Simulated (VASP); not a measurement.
# BN (P6_3/mmc) in VASP: further runs, part 2 of 2

VASP 6.6.1. The steps go on from the part before.

## Step 5: Relaxation of cell and atoms, r2SCAN, target pressure 12 GPa, at which the enthalpy is minimised

This run uses another cell than the first one, of 7.72 Å³/atom.

The input, POSCAR:

```
BN
1.0
    2.4272044991      0.0000000000      0.0000000000
   -1.2136022495      2.1020207564      0.0000000000
    0.0000000000      0.0000000000      6.0523313455
B N
2 2
Direct
    0.3333333333      0.6666666667      0.2500000000
    0.6666666667      0.3333333333      0.7500000000
    0.3333333333      0.6666666667      0.7500000000
    0.6666666667      0.3333333333      0.2500000000
```

The input, INCAR.step1:

```
ALGO = Normal
EDIFF = 1E-4
ENCUT = 600
GGA = PE
ISMEAR = 0
LASPH = T
LCHARG = F
LREAL = F
LWAVE = T
NELM = 80
PREC = Accurate
SIGMA = 0.02
```

The input, INCAR.step2:

```
ALGO = Normal
EDIFF = 1E-6
EDIFFG = -0.008
ENCUT = 600
IBRION = 2
ISIF = 3
ISMEAR = 0
ISTART = 1
LASPH = T
LCHARG = F
LMIXTAU = T
LREAL = F
LWAVE = F
METAGGA = R2SCAN
NELM = 80
NSW = 70
PREC = Accurate
PSTRESS = 120.0
SIGMA = 0.02
```

The input, KPOINTS:

```
k-points
0
Gamma
  12 12 4
```

Potentials or basis: VASP PAW PBE potentials, release 64 (B, N).

Run with:

```console
cat potpaw_PBE.64/B/POTCAR potpaw_PBE.64/N/POTCAR > POTCAR
cp INCAR.step1 INCAR
mpirun -np 1 vasp_std > vasp.out
cp INCAR.step2 INCAR
mpirun -np 1 vasp_std > vasp.out
```

OUTCAR:

```text
EDIFF = 1E-6
   EDIFFG = -0.008
   ENCUT = 600
   IBRION = 2
   ISIF = 3
   ISMEAR = 0
   ISTART = 1
   LASPH = T
   LREAL = F
   METAGGA = R2SCAN
   NELM = 80
   NSW = 70
   PREC = Accurate
   PSTRESS = 120.0

 ion  position               nearest neighbor table
   1  0.333  0.667  0.250-   4 1.40   4 1.40   4 1.40
   2  0.667  0.333  0.750-   3 1.40   3 1.40   3 1.40
   3  0.333  0.667  0.750-   2 1.40   2 1.40   2 1.40
   4  0.667  0.333  0.250-   1 1.40   1 1.40   1 1.40

  LATTYP: Found a hexagonal cell.
 ALAT       =     2.4272044991
 C/A-ratio  =     2.4935399336

  Lattice vectors:

 A1 = (   2.4272044991,   0.0000000000,   0.0000000000)
 A2 = (  -1.2136022495,   2.1020207564,   0.0000000000)
 A3 = (   0.0000000000,   0.0000000000,   6.0523313455)

Analysis of symmetry for initial positions (statically):
[... 478 lines left out ...]
 k-point     1 :       0.0000    0.0000    0.0000
  band No.  band energies     occupation
      1     -15.7372      2.00000
      2     -14.8940      2.00000
      3      -3.8395      2.00000
      4       0.4153      2.00000
      5       2.1423      2.00000
      6       2.1423      2.00000
      7       2.2985      2.00000
      8       2.2985      2.00000
      9      10.7052      0.00000
     10      15.8738      0.00000
     11      15.8738      0.00000
     12      16.2750      0.00000
[... 331 lines left out ...]
 k-point    24 :       0.3333   -0.0000    0.2500
  band No.  band energies     occupation
      1     -13.4845      2.00000
      2     -13.0424      2.00000
      3      -3.8318      2.00000
      4      -3.6079      2.00000
      5      -0.3507      2.00000
      6      -0.2770      2.00000
      7      -0.1101      2.00000
      8       2.1055      2.00000
      9      10.9159      0.00000
     10      12.4482      0.00000
     11      14.2419      0.00000
     12      14.6115      0.00000

 [... further k-points ...]

------------------------ aborting loop because EDIFF is reached ----------------------------------------

  FORCE on cell =-STRESS in cart. coord.  units (eV):
  Direction    XX          YY          ZZ          XY          YZ          ZX
  --------------------------------------------------------------------------------------
  -------------------------------------------------------------------------------------
  Total        2.2879001      2.2879001      2.2745525      0.0000000     -0.0000000      0.0000000
  in kB      120.6608616    120.6608616    119.9569302      0.0000000     -0.0000000      0.0000000
  external PRESSURE =       0.4262178 kB  Pullay stress =     120.0000000 kB
[... 23 lines left out ...]
  energy  without entropy=      -38.4115019205  energy(sigma->0) =      -38.41150192

  enthalpy is  TOTEN    =       -36.1361327219 eV   P V=        2.2753691986

 reached required accuracy - stopping structural energy minimisation
```

Wall time 8.3 min (1 thread of Intel Xeon 6975P-C (Granite Rapids), shared host); peak memory 0.17 GiB.

Results:

* Free energy: -38.4115 eV
* Relaxed volume: 7.59 Å³/atom
* Relaxed cell: a = 2.481 Å, b = 2.481 Å, c = 5.698 Å, α = 90.00°, β = 90.00°, γ = 120.00°
* Space group after relaxing (to 0.1 Å): P6_3/mmc (No. 194)
* Energy change on relaxing (the run minimises the enthalpy): -30.9 meV/atom
* Ionic steps: 8
* Pressure after relaxing: 12.0 GPa
* Band gap on the k mesh: 4.75 eV (least direct gap 5.00 eV)

The path:
```
step  energy change (eV)  largest force (eV/Å)  pressure (GPa)  volume (Å³)
   1              0.0000                0.0000           30.34        30.88
   2              0.0980                0.0000          -23.89        34.92
   3             -0.2238                0.0000            8.81        32.17
   4             -0.2198                0.0000            9.66        32.12
   5             -0.2034                0.0000           10.10        31.73
   6             -0.1508                0.0000           11.40        30.77
   7             -0.1193                0.0000           12.14        30.32
   8             -0.1235                0.0000           12.04        30.38
```

Final structure:
```cif
data_structure
_symmetry_space_group_name_H-M 'P 1'
_symmetry_Int_Tables_number 1
_cell_length_a 2.4811
_cell_length_b 2.4811
_cell_length_c 5.6985
_cell_angle_alpha 90.000
_cell_angle_beta 90.000
_cell_angle_gamma 120.000
_cell_volume 30.38
loop_
_atom_site_label
_atom_site_type_symbol
_atom_site_fract_x
_atom_site_fract_y
_atom_site_fract_z
_atom_site_occupancy
B1 B 0.33333 0.66667 0.25000 1
B2 B 0.66667 0.33333 0.75000 1
N1 N 0.33333 0.66667 0.75000 1
N2 N 0.66667 0.33333 0.25000 1
```

Caveat: the cell is relaxed towards a set pressure, so the run minimises the enthalpy, not the energy; the PAW data sets were made with another functional, which shifts forces and pressure a little.

## Step 6: Overview

| task | cell | k mesh | cutoff (eV) | gap on the mesh (eV) | pressure (GPa) |
| --- | --- | --- | --- | --- | --- |
| single point | a = 2.503, b = 2.503, c = 7.679 Å, angles 90.0, 90.0, 120.0°, 4 atoms | 12 × 12 × 4 | 520 | 4.85 | -0.7 |
| relaxation of cell and atoms | relaxed to 25 GPa from a = 2.414, b = 2.414, c = 5.557 Å, angles 90.0, 90.0, 120.0°, 4 atoms | 12 × 12 × 4 | 600 | 4.58 | 25.0 |
| relaxation of cell and atoms | relaxed to 90 GPa from a = 2.372, b = 2.372, c = 4.688 Å, angles 90.0, 90.0, 120.0°, 4 atoms | 12 × 12 × 6 | 600 | 4.28 | 90.0 |
| relaxation of cell and atoms | relaxed to 12 GPa from a = 2.427, b = 2.427, c = 6.052 Å, angles 90.0, 90.0, 120.0°, 4 atoms | 12 × 12 × 4 | 600 | 4.75 | 12.0 |

Alike in all rows: level r2SCAN; potentials or basis VASP PAW PBE potentials, release 64 (B, N); no spin polarisation; smearing gaussian 0.02 eV.

Caveats: the PAW data sets were made with another functional, which shifts forces and pressure a little; the cell is relaxed towards a set pressure, so the run minimises the enthalpy, not the energy (at least some runs).

Absolute energies hang on the potentials; compare differences alone.
